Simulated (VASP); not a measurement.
Here is a VASP 6.6.1 calculation.

File INCAR:

```
SYSTEM = NdMo
  PREC = Accurate
  ENCUT = 600
  EDIFF = 1E-6
  ISMEAR = 0
  SIGMA = 0.2
  LREAL = .False.
  LASPH = .True.
  NELM = 200
  ALGO = Normal
  ISIF = 2
  LWAVE = .False.
  LCHARG = .True.
  GGA = PE
  LELF = .True.
  LVHAR = .True.
  NBANDS = 21
  GGA_COMPAT = .False.
  LMAXMIX = 6
```

KPOINTS

```
regular mesh
0
Gamma
  5 5 7
  0 0 0
```

The input POSCAR:

```
NdMo
1.0
    3.6052646752      0.0000000000      0.0000000000
    0.0000000000      3.6052646752      0.0000000000
    0.0000000000      0.0000000000      3.5277498073
Nd Mo
1 1
Direct
    0.0000000000      0.0000000000      0.0000000000
    0.5000000000      0.5000000000      0.5000000000
```

Potentials or basis: VASP PAW PBE potentials, release 64 (Nd, Mo_sv).

Launch:

```sh
$ cat potpaw_PBE.64/Nd/POTCAR potpaw_PBE.64/Mo_sv/POTCAR > POTCAR
$ mpirun -np 1 vasp_std > vasp.out
```

Task: Predict the band gap on the k mesh.

Result: Zero (bands 14 and 15 overlap by 0.22 eV).

Task: Estimate the pressure.

Result: -10.4 GPa.

Stress tensor (GPa, compression positive):
```
-10.67   0.00   0.00
  0.00 -10.67   0.00
  0.00   0.00 -10.00
```

Caveat: the cell stands under tension; spin-orbit coupling is left out, which moves the levels of the heavy elements; semilocal functionals describe open f shells poorly, which spoils levels, moments and volumes. Spin polarisation is off, so any magnetic state and its effect on volume and gap are missing.

Timing: the PBE single point behind this (2 atoms in its input) took 51 s of wall time on one MPI rank of Intel Xeon (Emerald Rapids). The host was shared with other jobs, which can slow a run.
